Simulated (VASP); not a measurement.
Here is a VASP 6.6.1 calculation.

Contents of POSCAR:

```
H2OF
1.0
    9.3275174000     -0.2613725400      0.0910557200
   -0.0795382000      2.7401160100     -0.0492333200
    0.0419894700     -0.0746052700      4.1584474600
H O F
8 4 4
Direct
    0.1389190000      0.7463670000      0.5369190000
    0.3628170000      0.2505700000      0.0261860000
    0.6380660000      0.7411640000      0.9643390000
    0.8611710000      0.2600990000      0.4656560000
    0.9396990000      0.7443740000      0.8983430000
    0.5608410000      0.2363340000      0.4050950000
    0.4339590000      0.7493570000      0.5964640000
    0.0633860000      0.2512570000      0.0974740000
    0.4500850000      0.7582970000      0.7880800000
    0.0527930000      0.2402870000      0.2887140000
    0.9477270000      0.7396210000      0.7145320000
    0.5523660000      0.2515150000      0.2175500000
    0.2049240000      0.2506100000      0.7790070000
    0.2957120000      0.7597810000      0.2795860000
    0.7028870000      0.2474970000      0.7338860000
    0.7964380000      0.7494980000      0.2262320000
```

The input INCAR.step1:

```
ALGO = Normal
EDIFF = 1E-4
ENCUT = 520
GGA = PE
ISMEAR = -1
LASPH = True
LCHARG = False
LREAL = Auto
LWAVE = True
NBANDS = 44
NELM = 100
PREC = Accurate
SIGMA = 0.1
```

File INCAR.step2:

```
ALGO = Normal
EDIFF = 1E-6
ENCUT = 520
ISIF = 2
ISMEAR = -1
ISTART = 1
LASPH = True
LCHARG = True
LELF = True
LMIXTAU = True
LREAL = Auto
LVHAR = True
LWAVE = False
METAGGA = R2SCAN
NBANDS = 44
NELM = 100
PREC = Accurate
SIGMA = 0.1
```

KPOINTS

```
Automatic mesh
0
Gamma
  2 7 4
  0.5 0 0
```

Potentials or basis: VASP PAW PBE potentials, release 64 (H, O, F).

The run is started by

```bash
$ cat potpaw_PBE.64/H/POTCAR potpaw_PBE.64/O/POTCAR potpaw_PBE.64/F/POTCAR > POTCAR
$ cp INCAR.step1 INCAR
$ mpirun -np 1 vasp_std > vasp.out
$ cp INCAR.step2 INCAR
$ mpirun -np 1 vasp_std > vasp.out
```

Estimate the band gap on the k mesh.

zero (bands 30 and 31 overlap by 0.33 eV).

What does it give for the largest force?

24.016 eV/Å.

What does it give for the pressure?

19.4 GPa.

Stress tensor (GPa, compression positive):
```
-11.22  -1.27   1.45
 -1.27 -15.92  -4.17
  1.45  -4.17  85.40
```

Caveat: the k points lie up to 0.38 Å⁻¹ apart; the PAW data sets were made with another functional, which shifts forces and pressure a little.

Cost: the r2SCAN single point behind this (16 atoms in its input) took 7.3 min of wall time on one MPI rank of Intel Xeon Platinum 8488C (Sapphire Rapids). The host was shared with other jobs.
